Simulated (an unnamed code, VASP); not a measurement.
Ru14Pt: VASP beside the unnamed code

```
Ru Pt
1.0
     4.05431    2.34076    0.00000
    -4.05431    2.34076    0.00000
     0.00000    0.00000   20.54068
Ru Pt
14 1
Direct
  0.33333 0.33333 0.29384
  0.66667 0.00000 0.29411
  0.00000 0.66667 0.29411
  0.33333 0.99830 0.39349
  0.66836 0.66836 0.39349
  0.99830 0.33333 0.39349
  0.66667 0.00000 0.50000
  0.00000 0.66667 0.50000
  0.33333 0.99830 0.60651
  0.66836 0.66836 0.60651
  0.99830 0.33333 0.60651
  0.33333 0.33333 0.70616
  0.66667 0.00000 0.70589
  0.00000 0.66667 0.70589
  0.33333 0.33333 0.50000
```

Alike in both runs: functional r2SCAN; k mesh 6 × 6 × 1; occupations methfessel-paxton of order 1, width 0.1 eV; no spin polarisation.

The unnamed code relaxed the structure, and its values are those at the end. VASP's run is a single point on that final structure, the one shown.

|  | VASP | unnamed code |
| --- | --- | --- |
| version | VASP 6.6.1 | unnamed code |
| potentials or method | VASP PAW PBE potentials, release 64 (Ru_pv, Pt) | scalar-relativistic, plane waves, PAW |
| plane-wave cutoff (eV) | 440 | 500 |
| valence electrons in the cell | 206 | 242 |

```tsv
	VASP	unnamed code	unnamed code less VASP
gap on the k mesh at the Fermi level (eV)	none	none	-
rms of the force components (eV/Å)	0.040	0.021	-0.0187
```

VASP's potentials were made for PBE, not for r2SCAN. A gap of «none» marks a metal or a gap that the smearing closes. VASP's potentials hold 206 valence electrons a cell and the unnamed code's 242, so a difference there can come from the potentials and not from the codes. The unnamed code's warnings: structure snapped to symmetry, vacuum density over bound.

Spin-orbit coupling is off throughout.

How long it took:

|  | VASP | unnamed code |
| --- | --- | --- |
| wall time | not given | 82 s |
| run on | 1 core | 4 threads |
| processor | Intel Xeon Platinum 8259CL (Skylake/Cascade Lake) | Intel Xeon Platinum 8259CL (Skylake/Cascade Lake) |
| launch command | `mpirun -np 1 vasp_std > vasp.out` | `dft run input.yaml --threads 4 --pin off --max-ram 10240MiB --backend cpu --events-out ev --progress --plain --runs-dir out` |

Each time is that of a single run on a host shared with other jobs, which can slow it. The unnamed code's time covers its whole relaxation, of 4 steps. The unnamed code was a development build. These times show the scale of the cost.
